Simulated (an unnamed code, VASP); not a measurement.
**One calculation of Pt, two programs**

```
Pt
1.0
     0.00000    1.96998    1.96998
     1.96998    0.00000    1.96998
     1.96998    1.96998    0.00000
Pt
1
Direct
  0.00000 0.00000 0.00000
```

Alike in both runs: task relaxation of cell and atoms; functional r2SCAN; k mesh 18 × 18 × 18; occupations fermi-dirac, width 0.15 eV; no spin polarisation.

|  | VASP | unnamed code |
| --- | --- | --- |
| version | VASP 6.6.1 | unnamed code |
| potentials or method | VASP PAW PBE potentials, release 64 (Pt) | scalar-relativistic, plane waves, PAW |
| plane-wave cutoff (eV) | 600 | 500 |
| valence electrons in the cell | 10 | 18 |

|  | VASP | unnamed code | unnamed code less VASP |
| --- | --- | --- | --- |
| gap on the k mesh at the Fermi level, each at its own relaxed structure (eV) | none | none | - |
| relaxed volume (Å³/atom) | 15.38 | 15.33 | -0.044 |
| relaxed length of the cell vector where the two differ most in proportion (Å) | 2.791 | 2.789 | -0.0027 |

VASP's potentials were made for PBE, not for r2SCAN. A gap of «none» marks a metal or a gap that the smearing closes. VASP's potentials hold 10 valence electrons a cell and the unnamed code's 18, so a difference there can come from the potentials and not from the codes.

Spin-orbit coupling is off throughout.

Time and hardware:

|  | VASP | unnamed code |
| --- | --- | --- |
| wall time | not given | 6.9 s |
| run on | 1 core | 4 threads |
| processor | Intel Xeon Platinum 8488C (Sapphire Rapids) | Intel Xeon Platinum 8259CL (Skylake/Cascade Lake) |
| launch command | `mpirun -np 1 vasp_std > vasp.out` | `dft run input.yaml --threads 4 --pin off --max-ram 10240MiB --backend cpu --events-out ev --progress --plain --runs-dir out` |

Each time is that of a single run on a host shared with other jobs, which can slow it. The unnamed code's time covers its whole relaxation, of 4 steps. The unnamed code was a development build. These times show the scale of the cost.
